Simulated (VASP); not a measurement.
Write the native input for VASP 6.6.1 that does the following.

| Property | Result |
| --- | --- |
| Task | single point |
| Functional | PBE |
| Potentials or basis | VASP PAW PBE potentials, release 64 (Nd_3, Ag, O), 4f in core |
| Cutoff | 600 eV |
| k mesh | 6 × 6 × 4 |
| Occupations | gaussian, width 0.1 eV |
| Spin | no spin polarisation |
| Dipole correction | no |
| Mended | yes |
| Further INCAR settings | ALGO = Normal; EDIFF = 1e-06; NBANDS = 32 |

The structure of NdAgO4 lies in POSCAR:

```
NdAgO4
1.0
    4.6657405700      0.0000000000      0.0000000000
   -2.3328702900      4.0406498600      0.0000000000
    0.0000000000      0.0000000000      4.6642746600
Nd Ag O
1 1 4
Direct
    0.6666666700      0.3333333300      0.5000000000
    0.0000000000      0.0000000000      0.0000000000
    0.4959585700      0.5040414300      0.0000000000
    0.4959585700      0.9919171400      0.0000000000
    0.0080828600      0.5040414300      0.0000000000
    0.0000000000      0.0000000000      0.5000000000
```

The cell was built from a structure type or drawn by symmetry, and may not be a known phase.

The input as run:

INCAR

```
SYSTEM = NdAgO4
PREC     = Accurate       ! precision mode
ENCUT    = 600            ! plane-wave cutoff, eV
EDIFF    = 1E-6           ! SCF threshold, eV
ISMEAR   = 0              ! smearing method
SIGMA    = 0.1            ! smearing width, eV
LREAL    = .FALSE.        ! projectors in reciprocal space
LASPH    = .TRUE.         ! aspherical terms in the spheres
NELM     = 200            ! most SCF steps
ALGO     = Normal         ! electronic algorithm
ISIF     = 2              ! what is computed and relaxed
LWAVE    = .FALSE.        ! write WAVECAR
LCHARG   = .FALSE.        ! write CHGCAR
GGA      = PE             ! functional
NBANDS   = 32             ! bands
GGA_COMPAT= .FALSE.      
LMAXMIX  = 6              ! l up to which the mixer works
```

KPOINTS

```
Automatic mesh
0
G
  6 6 4
  0 0 0
```

Potentials or basis: VASP PAW PBE potentials, release 64 (Nd_3, Ag, O), 4f in core.

Run with:

```sh
$ cat potpaw_PBE.64/Nd_3/POTCAR potpaw_PBE.64/Ag/POTCAR potpaw_PBE.64/O/POTCAR > POTCAR
$ mpirun -np 1 vasp_std > vasp.out
```

It gave:

The pressure is -12.4 GPa, the largest force is 0.559 eV/Å and the band gap on the k mesh is zero (bands 23 and 24 overlap by 0.12 eV).

Caveat: the cell stands under tension; spin-orbit coupling is left out, which moves the levels of the heavy elements; the 4f electrons are frozen in the core, so they carry no moment and show no levels; the run has no spin polarisation.

Run time: 74 s on 1 thread of Intel(R) Xeon(R) Platinum 8488C (Sapphire Rapids) (shared host), peak memory 0.27 GiB.
